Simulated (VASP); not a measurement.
# SiB4N (F-43m) in VASP: single point with PBE

Aim: the single point of SiB4N with PBE.

All numbers are computed with VASP 6.6.1; they aren't measurements. Logs are shortened: lines on timing, memory, paths and dates and some standing lists are left out, and cuts for length are marked.

## (1) The cell of the first run

It takes space group F-43m (No. 216, cubic). The conventional cell has a = 5.586 Å, b = 5.586 Å, c = 5.586 Å, α = 90.00°, β = 90.00°, γ = 90.00°. Si (site symmetry -43m) has 12 B at 2.32 Å and 4 N at 2.42 Å within 3.1 Å. B (site symmetry 3m) has 6 B at 1.97 to 1.98 Å and 3 N at 2.31 Å and 3 Si at 2.32 Å within 2.6 Å. Within 3.1 Å of N (site symmetry -43m) lie 12 B at 2.31 Å and 4 Si at 2.42 Å.

The cell was generated, and may not be a known phase.

## (2) Single point, PBE, collinear spin, ferromagnetic start

Input file INCAR:

```
  PREC = Accurate
  ENCUT = 600
  EDIFF = 1E-6
  ISMEAR = 0
  SIGMA = 0.1
  LREAL = False
  LASPH = True
  NELM = 200
  ALGO = Normal
  ISIF = 2
  LWAVE = False
  LCHARG = False
  ISPIN = 2
  MAGMOM = 0 0 0 0 0 1
  LORBIT = 11
  GGA = PE
  NBANDS = 24
  GGA_COMPAT = False
```

Input file KPOINTS:

```
regular mesh
0
Gamma
  6 6 6
```

Input file POSCAR:

```
SiB4N
1.0
    0.0000000000      2.7930977487      2.7930977487
    2.7930977487      0.0000000000      2.7930977487
    2.7930977487      2.7930977487      0.0000000000
Si B N
1 4 1
Direct
    0.2500000000      0.2500000000      0.2500000000
    0.6256002623      0.6256002623      0.6256002623
    0.1231992131      0.6256002623      0.6256002623
    0.6256002623      0.6256002623      0.1231992131
    0.6256002623      0.1231992131      0.6256002623
    0.0000000000      0.0000000000      0.0000000000
```

Potentials or basis: VASP PAW PBE potentials, release 64 (Si, B, N).

On the command line:

```sh
> cat potpaw_PBE.64/Si/POTCAR potpaw_PBE.64/B/POTCAR potpaw_PBE.64/N/POTCAR > POTCAR
> mpirun -np 1 vasp_std > vasp.out
```

OUTCAR:

```text
PREC = Accurate
   ENCUT = 600
   EDIFF = 1E-6
   ISMEAR = 0
   LREAL = False
   LASPH = True
   NELM = 200
   ISIF = 2
   ISPIN = 2
   LORBIT = 11
   GGA = PE

 ion  position               nearest neighbor table
   1  0.250  0.250  0.250-   3 2.32   4 2.32   5 2.32   2 2.32   2 2.32   2 2.32   3 2.32   3 2.32
                             4 2.32   5 2.32   4 2.32   5 2.32   6 2.42   6 2.42   6 2.42   6 2.42
   2  0.626  0.626  0.626-   3 1.97   4 1.97   5 1.97   4 1.98   5 1.98   3 1.98   1 2.32   1 2.32
                             1 2.32
   3  0.123  0.626  0.626-   2 1.97   4 1.97   5 1.97   2 1.98   4 1.98   5 1.98   1 2.32   1 2.32
                             1 2.32
   4  0.626  0.626  0.123-   2 1.97   3 1.97   5 1.97   2 1.98   5 1.98   3 1.98   1 2.32   1 2.32
                             1 2.32
   5  0.626  0.123  0.626-   2 1.97   3 1.97   4 1.97   4 1.98   2 1.98   3 1.98   1 2.32   1 2.32
                             1 2.32
   6  0.000  0.000  0.000-   1 2.42   1 2.42   1 2.42   1 2.42

  LATTYP: Found a face centered cubic cell.
 ALAT       =     5.5861954974

  Lattice vectors:

 A1 = (   0.0000000000,   2.7930977487,   2.7930977487)
 A2 = (   2.7930977487,   0.0000000000,   2.7930977487)
 A3 = (   2.7930977487,   2.7930977487,   0.0000000000)

Analysis of symmetry for initial positions (statically):
=====================================================================
 Subroutine PRICEL returns:
 Original cell was already a primitive cell.

 Routine SETGRP: Setting up the symmetry group for a
 face centered cubic supercell.

 Subroutine GETGRP returns: Found 24 space group operations
 (whereof 24 operations were pure point group operations)
 out of a pool of 48 trial point group operations.

The static configuration has the point symmetry T_d .

Analysis of symmetry for dynamics (positions and initial velocities):
=====================================================================
 Subroutine PRICEL returns:
 Original cell was already a primitive cell.

 Routine SETGRP: Setting up the symmetry group for a
 face centered cubic supercell.

 Subroutine GETGRP returns: Found 24 space group operations
 (whereof 24 operations were pure point group operations)
 out of a pool of 48 trial point group operations.

The dynamic configuration has the point symmetry T_d .

Analysis of structural, dynamic, and magnetic symmetry:
=====================================================================
 Subroutine PRICEL returns:
 Original cell was already a primitive cell.

 Routine SETGRP: Setting up the symmetry group for a
 face centered cubic supercell.

 Subroutine GETGRP returns: Found 24 space group operations
 (whereof 24 operations were pure point group operations)
[... 140 lines left out ...]

 Free energy of the ion-electron system (eV)
  ---------------------------------------------------
  ext. energy  EPLUGINS =         0.00000000
  ---------------------------------------------------
  free energy    TOTEN  =       -30.14343353 eV

  energy without entropy =      -30.12404761  energy(sigma->0) =      -30.13374057

 E-fermi :  10.0089     XC(G=0): -12.6226

 val. band max:        9.9715071900   @ k =   0.5000   0.0000   0.0000
 cond. band min:      10.0090037108   @ k =  -0.1667   0.1667   0.0000
 fundamental gap:      0.0374965208
 Fermi energy:        10.0089141234

 spin component 1

 k-point     1 :       0.0000    0.0000    0.0000
  band No.  band energies     occupation
      1      -8.5758      1.00000
      2      -0.8881      1.00000
      3       1.8130      1.00000
      4       3.1118      1.00000
      5       3.1118      1.00000
      6       3.1118      1.00000
[... 389 lines left out ...]
     21      19.0764      0.00000
     22      19.8993      0.00000
 Fermi energy:        10.0089141234

 spin component 2

 k-point     1 :       0.0000    0.0000    0.0000
  band No.  band energies     occupation
      1      -8.5756      1.00000
      2      -0.8879      1.00000
      3       1.8130      1.00000
      4       3.1119      1.00000
      5       3.1119      1.00000
      6       3.1119      1.00000
[... 389 lines left out ...]
     21      19.0764      0.00000
     22      19.8994      0.00000
 [bands above 22 left out]

------------------------ aborting loop because EDIFF is reached ----------------------------------------

  FORCE on cell =-STRESS in cart. coord.  units (eV):
  Direction    XX          YY          ZZ          XY          YZ          ZX
  --------------------------------------------------------------------------------------
  -------------------------------------------------------------------------------------
  Total       -0.0398814     -0.0398814     -0.0398814     -0.0000000     -0.0000000      0.0000000
  in kB       -1.4661961     -1.4661961     -1.4661961     -0.0000000     -0.0000000      0.0000000
  external PRESSURE =      -1.4661961 kB  Pullay stress =       0.0000000 kB

 VOLUME and BASIS-vectors are now :
 -----------------------------------------------------------------------------
  energy-cutoff  :      600.00
  volume of cell :       43.58
      direct lattice vectors                 reciprocal lattice vectors
     0.000000000  2.793097749  2.793097749    -0.179012711  0.179012711  0.179012711
     2.793097749  0.000000000  2.793097749     0.179012711 -0.179012711  0.179012711
     2.793097749  2.793097749  0.000000000     0.179012711  0.179012711 -0.179012711

 POSITION                                       TOTAL-FORCE (eV/Angst)
 -----------------------------------------------------------------------------------
      1.39655      1.39655      1.39655        -0.000000      0.000000     -0.000000
      3.49473      3.49473      3.49473         0.001410      0.001410      0.001410
      3.49473      2.09147      2.09147         0.001410     -0.001410     -0.001410
      2.09147      2.09147      3.49473        -0.001410     -0.001410      0.001410
      2.09147      3.49473      2.09147        -0.001410      0.001410     -0.001410
      0.00000      0.00000      0.00000        -0.000000      0.000000      0.000000
 -----------------------------------------------------------------------------------
    total drift:                               -0.000000     -0.000000      0.000000

  FREE ENERGIE OF THE ION-ELECTRON SYSTEM (eV)
  ---------------------------------------------------
  free  energy   TOTEN  =       -30.1434335291 eV

  energy  without entropy=      -30.1240476140  energy(sigma->0) =      -30.13374057

 total charge

# of ion       s       p       d       tot
------------------------------------------
    1        0.708   0.735   0.000   1.443
    2        0.680   1.047   0.000   1.727
    3        0.680   1.047   0.000   1.727
    4        0.680   1.047   0.000   1.727
    5        0.680   1.047   0.000   1.727
    6        1.386   2.089   0.000   3.475
--------------------------------------------------
tot          4.813   7.013   0.000  11.826

 magnetization (x)

# of ion       s       p       d       tot
------------------------------------------
    1        0.000   0.000   0.000   0.000
    2        0.000   0.000   0.000   0.000
    3        0.000   0.000   0.000   0.000
    4        0.000   0.000   0.000   0.000
    5        0.000   0.000   0.000   0.000
    6        0.000   0.000   0.000   0.000
--------------------------------------------------
tot          0.000   0.000   0.000   0.000
```

stdout:

```text
POSCAR found type information on POSCAR SiB N
 POSCAR found :  3 types and       6 ions
 scaLAPACK will be used
 LDA part: xc-table for (Slater+PW92), standard interpolation
 POSCAR, INCAR and KPOINTS ok, starting setup
 FFT: planning ... GRIDC
 FFT: planning ... GRID_SOFT
 FFT: planning ... GRID
 WAVECAR not read
 entering main loop
```

Run time: 52 s. Hardware: 1 thread of Intel Xeon (Emerald Rapids), shared host; peak memory 0.21 GiB.

Results:

```yaml
Free_energy: -30.1434 eV
Pressure: -0.1 GPa
Net_moment: 0.00 μB per cell
Valence_electrons_inside_the_program's_atomic_spheres: Si 1.44; B 1.73; N 3.48
```

Forces on the atoms (eV/Å):
```
Si   0.000  0.000  0.000
B    0.001  0.001  0.001
B    0.001 -0.001 -0.001
B   -0.001 -0.001  0.001
B   -0.001  0.001 -0.001
N    0.000  0.000  0.000
```

Levels at points of the mesh, in eV from the Fermi level:
Spin up:
| k point | band 7 | band 8 | band 9 | band 10 | band 11 | band 12 | band 13 | band 14 | band 15 | band 16 |
| --- | --- | --- | --- | --- | --- | --- | --- | --- | --- | --- |
| (0.00, 0.00, 0.00) | -4.29 | -4.29 | -4.29 | -2.35 | -2.35 | -1.50 | -0.65 | -0.65 | -0.65 | 7.23 |
| (0.50, 0.00, 0.00) | -5.92 | -5.92 | -1.43 | -0.04 | -0.04 | 1.15 | 2.22 | 2.22 | 4.05 | 5.66 |
| (0.50, 0.50, 0.00) | -2.61 | -0.17 | -0.17 | -0.15 | 1.45 | 2.50 | 2.58 | 2.66 | 2.66 | 5.17 |
Spin down:
```
           k point  band 8  band 9  band 10  band 11  band 12  band 13  band 14  band 15
(0.00, 0.00, 0.00)   -4.29   -4.29    -2.35    -2.35    -1.50    -0.65    -0.65    -0.65
(0.50, 0.00, 0.00)   -5.92   -1.43    -0.04    -0.04     1.15     2.22     2.22     4.05
(0.50, 0.50, 0.00)   -0.17   -0.17    -0.15     1.45     2.50     2.58     2.67     2.67
```
